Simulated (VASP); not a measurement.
# CsH in VASP: a series of runs

Aim: see how the results for CsH move with the level of theory and the settings. Levels: HSE06, PBE. Tasks: single point.

Everything below comes from runs of VASP 6.6.1. Logs are shortened: lines on timing, memory, paths and dates and some standing lists are left out, and cuts for length are marked.

## (1) The cell of the first run

Symmetry: F-43m, No. 216, cubic system. The conventional cell has a = 6.851 Å, b = 6.851 Å, c = 6.851 Å, α = 90.00°, β = 90.00°, γ = 90.00°. Within 3.9 Å of Cs (site symmetry -43m) lie 4 H at 2.97 Å. Within 3.9 Å of H (site symmetry -43m) lie 4 Cs at 2.97 Å.

## (2) Single point, HSE06 (strain -2.0%)

POSCAR reads:

```
CsH
1.0
    0.0000000000      3.4252711247      3.4252711247
    3.4252711247      0.0000000000      3.4252711247
    3.4252711247      3.4252711247      0.0000000000
Cs H
1 1
Direct
    0.0000000000      0.0000000000      0.0000000000
    0.2500000000      0.2500000000      0.2500000000
```

INCAR.step1 reads:

```
PREC = Accurate
ENCUT = 520
EDIFF = 1E-5
ISMEAR = 0
SIGMA = 0.01
LREAL = False
LASPH = True
NELM = 80
ALGO = Normal
ISIF = 2
LWAVE = True
LCHARG = False
NBANDS = 12
GGA = PE
```

INCAR.step2 reads:

```
PREC = Accurate
ENCUT = 520
EDIFF = 1E-6
ISMEAR = 0
SIGMA = 0.01
LREAL = False
LASPH = True
NELM = 80
ALGO = Normal
ISIF = 2
LWAVE = False
LCHARG = False
GGA = PE
LHFCALC = True
HFSCREEN = 0.2079
PRECFOCK = Normal
NBANDS = 12
ISTART = 1
```

KPOINTS reads:

```
Automatic mesh
0
Gamma
  4 4 4
```

Potentials or basis: VASP PAW PBE potentials, release 64 (Cs_sv, H).

Command:

```bash
$ cat potpaw_PBE.64/Cs_sv/POTCAR potpaw_PBE.64/H/POTCAR > POTCAR
$ cp INCAR.step1 INCAR
$ mpirun -np 1 vasp_std > vasp.out
$ cp INCAR.step2 INCAR
$ mpirun -np 1 vasp_std > vasp.out
```

OUTCAR:

```text
PREC = Accurate
   ENCUT = 520
   EDIFF = 1E-6
   ISMEAR = 0
   LREAL = False
   LASPH = True
   NELM = 80
   ISIF = 2
   GGA = PE
   LHFCALC = True
   HFSCREEN = 0.2079
   PRECFOCK = Normal
   ISTART = 1

 ion  position               nearest neighbor table
   1  0.000  0.000  0.000-
   2  0.250  0.250  0.250-

  LATTYP: Found a face centered cubic cell.
 ALAT       =     6.8505422494

  Lattice vectors:

 A1 = (   0.0000000000,   3.4252711247,   3.4252711247)
 A2 = (   3.4252711247,   0.0000000000,   3.4252711247)
 A3 = (   3.4252711247,   3.4252711247,   0.0000000000)

Analysis of symmetry for initial positions (statically):
=====================================================================
 Subroutine PRICEL returns:
 Original cell was already a primitive cell.

 Routine SETGRP: Setting up the symmetry group for a
 face centered cubic supercell.

 Subroutine GETGRP returns: Found 24 space group operations
 (whereof 24 operations were pure point group operations)
 out of a pool of 48 trial point group operations.

The static configuration has the point symmetry T_d .

Analysis of symmetry for dynamics (positions and initial velocities):
=====================================================================
 Subroutine PRICEL returns:
 Original cell was already a primitive cell.

 Routine SETGRP: Setting up the symmetry group for a
 face centered cubic supercell.

 Subroutine GETGRP returns: Found 24 space group operations
 (whereof 24 operations were pure point group operations)
 out of a pool of 48 trial point group operations.

The dynamic configuration has the point symmetry T_d .

 Subroutine INISYM returns: Found 24 space group operations
 (whereof 24 operations are pure point group operations),
 and found     1 'primitive' translations

----------------------------------------------------------------------------------------

                                     Primitive cell

  volume of cell :      80.3739

  direct lattice vectors                    reciprocal lattice vectors
     0.000000000  3.425271125  3.425271125    -0.145973846  0.145973846  0.145973846
[... 81 lines left out ...]
   NUPDOWN=      -1.0000    fix difference up-down
   EMIN   =  10.00;   EMAX   =-10.00  energy-range for DOS
   EFERMI =   0.00;   METHOD = LEGACY
   ISMEAR =     0;   SIGMA  =   0.01  broadening in eV -4-tet -1-fermi 0-gaus
   EFERMI_NEDOS =   21; number of points for ismear=-14 and -15
   IALGO  =     38    algorithm
   IMIX   =      1    mixing-type and parameters
     AMIX     =   0.40;   BMIX     =  1.00
     AMIX_MAG =   1.60;   BMIX_MAG =  1.00
  volume/ion in A,a.u.               =      40.19       271.19
  Fermi-wavevector in a.u.,A,eV,Ry     =   0.817278  1.544432  9.087924  0.667944
  Thomas-Fermi vector in A             =   1.927697
   LORBIT       =      0    0 simple, 1 ext, 2 COOP (PROOUT), +10 PAW based schemes
   GGA     = PE    functional components
   LHFCALC =     T    Hartree Fock is set to
   PRECFOCK=normal    Normal, Fast or Accurate (Low or Medium for compatibility)
   ENCUT4O =  -1.0   cutoff for four orbital integrals eV
   NKREDX  =     1    reduce k-point grid by
   NKREDY  =     1    reduce k-point grid by
   NKREDZ  =     1    reduce k-point grid by
   AEXX    =    0.2500 exact exchange contribution
   HFSCREEN=    0.2079 screening length (either q_TF or 0.3 A-1)
   HFSCREENC=   0.2079 screening length for correlation (either q_TF or 0.3 A-1)
   ENCUTFOCK=  -1.0 apply spherical cutoff to Coloumb kernel
   IVDW    =     0    specifies the selected vdW correction
   LEPSILON=     F    determine dielectric tensor
   LRPA    =     F    only Hartree local field effects (RPA)
 non-spin polarized calculation
 Gauss-broadening in eV      SIGMA  =   0.01
  energy-cutoff  :      520.00
  volume of cell :       80.37
 maximum number of plane-waves:      2200
  NGX = 28; NGY = 28; NGZ = 28

 number of electron      10.0000002 magnetization

 Free energy of the ion-electron system (eV)
  ---------------------------------------------------
  ext. energy  EPLUGINS =         0.00000000
  ---------------------------------------------------
  free energy    TOTEN  =        -5.07381998 eV

  energy without entropy =       -5.07381998  energy(sigma->0) =       -5.07381998

 E-fermi :  -1.3868     XC(G=0):  -5.2913

 val. band max:       -1.4854350270   @ k =  -0.2500   0.5000   0.2500
 cond. band min:       2.2617913953   @ k =   0.5000   0.5000   0.0000
 fundamental gap:      3.7472264223
 Fermi energy:        -1.3868124259

 k-point     1 :       0.0000    0.0000    0.0000
  band No.  band energies     occupation
      1     -23.9965      2.00000
      2      -9.6258      2.00000
      3      -9.6258      2.00000
      4      -9.6258      2.00000
      5      -2.6337      2.00000
      6       3.7606      0.00000
      7       4.7243      0.00000
      8       4.7243      0.00000
      9       4.7243      0.00000
     10       6.5049      0.00000
     11       6.5049      0.00000
     12       9.7827      0.00000
[... 91 lines left out ...]
 k-point     8 :      -0.2500    0.5000    0.2500
  band No.  band energies     occupation
      1     -23.9463      2.00000
      2     -10.0147      2.00000
      3      -9.9136      2.00000
      4      -9.7911      2.00000
      5      -1.4854      2.00000
      6       2.9819      0.00000
      7       3.8275      0.00000
      8       4.8410      0.00000
      9       7.7370      0.00000
     10       7.9980      0.00000
     11       8.0201      0.00000
     12       8.2321      0.00000

------------------------ aborting loop because EDIFF is reached ----------------------------------------

  FORCE on cell =-STRESS in cart. coord.  units (eV):
  Direction    XX          YY          ZZ          XY          YZ          ZX
  --------------------------------------------------------------------------------------
  -------------------------------------------------------------------------------------
  Total        0.2174799      0.2174799      0.2174799      0.0000000      0.0000000     -0.0000000
  in kB        4.3352573      4.3352573      4.3352573      0.0000000      0.0000000     -0.0000000
  external PRESSURE =       4.3352573 kB  Pullay stress =       0.0000000 kB

 VOLUME and BASIS-vectors are now :
 -----------------------------------------------------------------------------
  energy-cutoff  :      520.00
  volume of cell :       80.37
      direct lattice vectors                 reciprocal lattice vectors
     0.000000000  3.425271125  3.425271125    -0.145973846  0.145973846  0.145973846
     3.425271125  0.000000000  3.425271125     0.145973846 -0.145973846  0.145973846
     3.425271125  3.425271125  0.000000000     0.145973846  0.145973846 -0.145973846

 POSITION                                       TOTAL-FORCE (eV/Angst)
 -----------------------------------------------------------------------------------
      0.00000      0.00000      0.00000         0.000000     -0.000000     -0.000000
      1.71264      1.71264      1.71264        -0.000000      0.000000      0.000000
 -----------------------------------------------------------------------------------
    total drift:                               -0.000000      0.000001      0.000000

  FREE ENERGIE OF THE ION-ELECTRON SYSTEM (eV)
  ---------------------------------------------------
  free  energy   TOTEN  =        -5.0738199781 eV

  energy  without entropy=       -5.0738199781  energy(sigma->0) =       -5.07381998
```

Wall time 2.1 min (1 thread of Intel Xeon 6975P-C (Granite Rapids), shared host); peak memory 0.31 GiB.

What came out:

* Free energy: -5.0738 eV
* Pressure: 0.4 GPa
* Band gap on the k mesh: 3.75 eV (least direct gap 3.80 eV)

Levels at points of the mesh, in eV from the valence-band top:
```
           k point  band 2  band 3  band 4  band 5  band 6  band 7  band 8  band 9
(0.00, 0.00, 0.00)   -8.14   -8.14   -8.14   -1.15    5.25    6.21    6.21    6.21
(0.50, 0.00, 0.00)   -8.65   -8.20   -8.20   -0.32    4.66    6.13    6.13    7.50
(0.50, 0.50, 0.00)   -8.65   -8.30   -8.30   -0.05    3.75    5.40    8.91    8.91
```

Caveat: the cell differs from its parent crystal (strain -2.0%); the structure was generated, so it needn't be the stable form of CsH; the PAW data sets were made with another functional, which shifts forces and pressure a little; spin-orbit coupling is left out, which moves the levels of the heavy elements. A k mesh can miss the band edges.

## (3) Single point, HSE06

This run uses another cell than the first one, of 42.70 Å³/atom.

POSCAR reads:

```
CsH
1.0
    0.0000000000      3.4951746170      3.4951746170
    3.4951746170      0.0000000000      3.4951746170
    3.4951746170      3.4951746170      0.0000000000
Cs H
1 1
Direct
    0.0000000000      0.0000000000      0.0000000000
    0.2500000000      0.2500000000      0.2500000000
```

INCAR.step1 reads:

```
PREC = Accurate ; ENCUT = 520
EDIFF = 1E-5 ; ISMEAR = 0
SIGMA = 0.01 ; LREAL = False
LASPH = True ; NELM = 100
ALGO = Normal ; ISIF = 2
LWAVE = True ; LCHARG = False
NBANDS = 12 ; GGA = PE
```

INCAR.step2 reads:

```
PREC = Accurate ; ENCUT = 520
EDIFF = 1E-6 ; ISMEAR = 0
SIGMA = 0.01 ; LREAL = False
LASPH = True ; NELM = 100
ALGO = Normal ; ISIF = 2
LWAVE = False ; LCHARG = False
GGA = PE ; LHFCALC = True
HFSCREEN = 0.2079 ; PRECFOCK = Normal
NBANDS = 12 ; ISTART = 1
```

KPOINTS is that of step 2.

Potentials or basis: VASP PAW PBE potentials, release 64 (Cs_sv, H).

Command:

```bash
$ cat potpaw_PBE.64/Cs_sv/POTCAR potpaw_PBE.64/H/POTCAR > POTCAR
$ cp INCAR.step1 INCAR
$ mpirun -np 1 vasp_std > vasp.out
$ cp INCAR.step2 INCAR
$ mpirun -np 1 vasp_std > vasp.out
```

It took 2.2 min on 1 thread of Intel Xeon 6975P-C (Granite Rapids), shared host; peak memory 0.34 GiB.

It converged, with:

```
Free energy            : -5.0808 eV
Pressure               : 0.0 GPa
Band gap on the k mesh : 3.78 eV (least direct gap 3.81 eV)
```

Levels at points of the mesh, in eV from the valence-band top:
```tsv
k point	band 1	band 2	band 3	band 4	band 5	band 6	band 7	band 8	band 9	band 10
(0.00, 0.00, 0.00)	-22.58	-8.23	-8.23	-8.23	-1.07	5.14	6.15	6.15	6.15	7.83
(0.50, 0.00, 0.00)	-22.55	-8.66	-8.28	-8.28	-0.29	4.53	6.08	6.08	7.35	8.93
(0.50, 0.50, 0.00)	-22.54	-8.65	-8.37	-8.37	-0.03	3.78	5.30	8.64	8.64	9.01
```

Caveat: the structure was generated, so it needn't be the stable form of CsH; the PAW data sets were made with another functional, which shifts forces and pressure a little; spin-orbit coupling is left out, which moves the levels of the heavy elements.

## (4) Single point, HSE06 (strain along [111] -0.5%)

POSCAR reads:

```
CsH
1.0
   -0.0116505821      3.4835240349      3.4835240349
    3.4835240349     -0.0116505821      3.4835240349
    3.4835240349      3.4835240349     -0.0116505821
Cs H
1 1
Direct
    0.0000000000      0.0000000000      0.0000000000
    0.2500000000      0.2500000000      0.2500000000
```

INCAR.step1 reads:

```
PREC = Accurate
ENCUT = 520
EDIFF = 1E-5
ISMEAR = 0
SIGMA = 0.01
LREAL = F
LASPH = T
NELM = 100
ALGO = Normal
ISIF = 2
LWAVE = T
GGA = PE
NBANDS = 12
```

INCAR.step2 reads:

```
PREC = Accurate
ENCUT = 520
EDIFF = 1E-6
ISMEAR = 0
SIGMA = 0.01
LREAL = F
LASPH = T
NELM = 100
ALGO = Normal
ISIF = 2
LWAVE = F
LCHARG = T
GGA = PE
LHFCALC = T
HFSCREEN = 0.2079
PRECFOCK = Normal
LELF = T
LVHAR = T
ISTART = 1
NBANDS = 12
```

KPOINTS reads:

```
regular mesh
0
Gamma
  4 4 4
```

Command:

```bash
$ cat potpaw_PBE.64/Cs_sv/POTCAR potpaw_PBE.64/H/POTCAR > POTCAR
$ cp INCAR.step1 INCAR
$ mpirun -np 1 vasp_std > vasp.out
$ cp INCAR.step2 INCAR
$ mpirun -np 1 vasp_std > vasp.out
```

Wall time 3.5 min (1 thread of Intel Xeon 6975P-C (Granite Rapids), shared host); peak memory 0.35 GiB.

It converged, with:

```
Free energy            : -5.0807 eV
Pressure               : 0.0 GPa
Largest force          : 0.006 eV/Å
Band gap on the k mesh : 3.78 eV (least direct gap 3.81 eV)
```

Forces in eV/Å, atoms in the order of the input:
```
Cs  -0.004 -0.004 -0.004
H    0.004  0.004  0.004
```

Levels at points of the mesh, in eV from the valence-band top:
```tsv
k point	band 2	band 3	band 4	band 5	band 6	band 7	band 8	band 9
(0.00, 0.00, 0.00)	-8.23	-8.23	-8.22	-1.08	5.15	6.14	6.14	6.18
(0.50, 0.00, 0.00)	-8.65	-8.28	-8.28	-0.29	4.53	6.07	6.11	7.36
(0.50, 0.50, 0.00)	-8.65	-8.36	-8.36	-0.03	3.78	5.31	8.65	8.68
(0.50, 0.50, 0.50)	-8.66	-8.28	-8.28	-0.29	4.56	6.07	6.07	7.35
```

Caveat: the cell differs from its parent crystal (strain along [111] -0.5%); the structure was generated, so it needn't be the stable form of CsH; the PAW data sets were made with another functional, which shifts forces and pressure a little; spin-orbit coupling is left out, which moves the levels of the heavy elements. A k mesh can miss the band edges.

[end of part 1 of 2]
